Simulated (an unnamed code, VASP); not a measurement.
## Two plane-wave programs on As

```
As
1.0
     3.54410    0.00000    0.00000
    -1.77205    3.06928    0.00000
     0.00000    0.00000   26.60000
As
2
Direct
  0.33333 0.66667 0.26335
  0.66667 0.33333 0.31559
```

Alike in both runs: functional PBEsol; k mesh 12 × 12 × 1; occupations gaussian, width 0.03 eV; no spin polarisation.

The unnamed code relaxed the structure, and its values are those at the end. VASP's run is a single point on that final structure, the one shown.

```csv
,VASP,unnamed code
version,VASP 6.6.1,unnamed code
potentials or method,"VASP PAW PBE potentials, release 64 (As_d)","scalar-relativistic, plane waves, PAW"
plane-wave cutoff (eV),400,420
valence electrons in the cell,30,30
```

```csv
,VASP,unnamed code,unnamed code less VASP
gap on the k mesh at the Fermi level (eV),1.49,1.48,-0.006
least direct gap on the mesh (eV),2.09,2.09,-0.001
rms of the force components (eV/Å),0.011,0.000,-0.0109
```

VASP's potentials were made for PBE, not for PBEsol, and the unnamed code warns of the same on its side. The unnamed code's warnings: slab cell height set, structure snapped to symmetry.

How long it took:

- unnamed code: 4.4 s of wall time on 4 threads of an AMD EPYC 9R45 (Zen 5), started by `dft run input.yaml --threads 4 --pin off --max-ram 10240MiB --backend cpu --events-out ev --progress --plain --runs-dir out`.

Each time is that of a single run on a shared host, so it is rough. The unnamed code's time covers its whole relaxation, of 5 steps. The unnamed code was a development build.
